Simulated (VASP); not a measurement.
Wanted: the native input for a VASP 6.6.1 run.

| Property | Result |
| --- | --- |
| Task | single point |
| Functional | PBEsol |
| Potentials or basis | VASP PAW PBE potentials, release 64 (Mg) |
| Cutoff | 520 eV |
| k mesh | 18 × 18 × 18 |
| Occupations | gaussian, width 0.15 eV |
| Spin | no spin polarisation |
| Dipole correction | no |
| Further INCAR settings | ALGO = Normal; EDIFF = 1e-07; NBANDS = 7 |

The structure of Mg lies in POSCAR:

```
Mg
1.0
    0.0000000000      2.2105921600      2.1769283200
    2.2105921600      0.0000000000      2.1769283200
    2.2105921600      2.2105921600      0.0000000000
Mg
1
Direct
    0.0000000000      0.0000000000      0.0000000000
```

This cell differs from its parent crystal: strain -0.015 along x and y, -0.030 along z.

One way to write it, as run:

INCAR

```
SYSTEM = Mg
PREC = Accurate
ENCUT = 520
EDIFF = 1E-7
ISMEAR = 0
SIGMA = 0.15
LREAL = .False.
LASPH = .True.
NELM = 100
ALGO = Normal
ISIF = 2
LWAVE = .False.
LCHARG = .True.
GGA = PS
LELF = .True.
LVHAR = .True.
NBANDS = 7
```

KPOINTS

```
regular mesh
0
Gamma
  18 18 18
  0 0 0
```

Potentials or basis: VASP PAW PBE potentials, release 64 (Mg).

The run is started by

```sh
$ cat potpaw_PBE.64/Mg/POTCAR > POTCAR
$ mpirun -np 1 vasp_std > vasp.out
```

Results of the run:

```yaml
Pressure: 2.6 GPa
Band_gap_on_the_k_mesh: zero (bands 1 and 2 overlap by 2.53 eV)
```

Caveat: the cell differs from its parent crystal (strain -0.015 along x and y, -0.030 along z); the PAW data sets were made with another functional, which shifts forces and pressure a little.

It took 19 s on 1 thread of Intel Xeon 8481C, with other jobs on the host, peak memory 0.19 GiB.
